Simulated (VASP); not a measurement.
The system is Mg2CdS3.

```
Mg Cd S
1.0
     3.93060    0.00000    0.00000
    -1.96530    3.40400    0.00000
     0.00000    0.00000    9.62796
Mg Cd S
2 1 3
Cartesian
  1.9653 1.1347 8.0233
  0.0000 2.2693 1.6047
  0.0000 0.0000 4.8140
  0.0000 2.2693 6.4186
  1.9653 1.1347 3.2093
  0.0000 0.0000 0.0000
```

| Property | Result |
| --- | --- |
| Program | VASP 6.6.1 |
| Task | relaxation of cell and atoms |
| Functional | PBE |
| Potentials or basis | VASP PAW PBE potentials, release 64 (Mg, Cd, S) |
| Cutoff | 600 eV |
| k mesh | 6 × 6 × 2 |
| Occupations | gaussian, width 0.1 eV |
| Spin | no spin polarisation |

At the start: pressure -6.9 GPa; volume 21.47 Å³/atom.

Q: Where does the relaxation end?

A: Over 8 steps the energy falls by 74.6 meV/atom and the volume is 18.83 Å³/atom (-12.3 %); space group P-3m1 (No. 164, to 0.1 Å) before and after.

Step by step:
```csv
step,energy change (eV),largest force (eV/Å),pressure (GPa),volume (Å³)
1,0.0000,0.5317,-6.93,128.82
2,-0.3851,0.6405,1.07,112.27
3,-0.3876,0.6326,0.36,113.32
4,-0.4207,0.3716,0.27,113.17
5,-0.4411,0.2382,0.23,112.95
6,-0.4466,0.0940,-0.16,113.50
7,-0.4471,0.0333,-0.32,113.73
8,-0.4476,0.0230,0.16,113.00
```

Final structure:
```
Mg Cd S
1.0
     3.76078    0.00000    0.00000
    -1.88039    3.25693    0.00000
     0.00000    0.00000    9.22533
Mg Cd S
2 1 3
Direct
  0.66667 0.33333 0.83839
  0.33333 0.66667 0.16161
  0.00000 0.00000 0.50000
  0.33333 0.66667 0.67848
  0.66667 0.33333 0.32152
  0.00000 0.00000 0.00000
```

The PBE cell relaxation behind this (6 atoms in its input) took 5.9 min (wall time) on one MPI rank of virtual AMD Turin. Launch command: `mpirun -np 1 vasp_std > vasp.out`. The host was shared, so the time is rough.
